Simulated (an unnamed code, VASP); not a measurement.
One calculation of TlBr, two programs

```xyz
2
Lattice="3.9949 0.0000 0.0000 0.0000 3.9949 0.0000 0.0000 0.0000 3.9949" Properties=species:S:1:pos:R:3 pbc="T T T"
Tl    0.0000    0.0000    0.0000
Br    1.9975    1.9975    1.9975
```

Alike in both runs: task single point; functional PBE; k mesh 4 × 4 × 4; no spin polarisation.

|  | VASP | unnamed code |
| --- | --- | --- |
| version | VASP 6.6.1 | unnamed code |
| potentials or method | VASP PAW PBE potentials, release 64 (Tl_d, Br) | plane waves |
| plane-wave cutoff (eV) | 500 | 420 |
| occupations | methfessel-paxton of order 1, width 0.2 eV | cold, width 0.2 eV |
| valence electrons in the cell | 20 | 20 |

VASP gave:

* gap on the k mesh at the Fermi level (eV): 1.88
* pressure (GPa): 1.0

**Question.** Which values does the unnamed code return?

**Answer.** gap on the k mesh at the Fermi level (eV): 1.88; pressure (GPa): 1.1.

Spin-orbit coupling is off throughout.

How long it took:

- unnamed code: 2.5 s of wall time on 4 threads (processor not recorded), started by `dft run input.yaml --threads 4 --pin off --max-ram 3686MiB --backend cpu --events-out ev --progress --plain --runs-dir out`.

Each run was timed once on a shared host, so it is rough. A time includes anything else that the run computed. The unnamed code was a development build. These times show the scale of the cost.
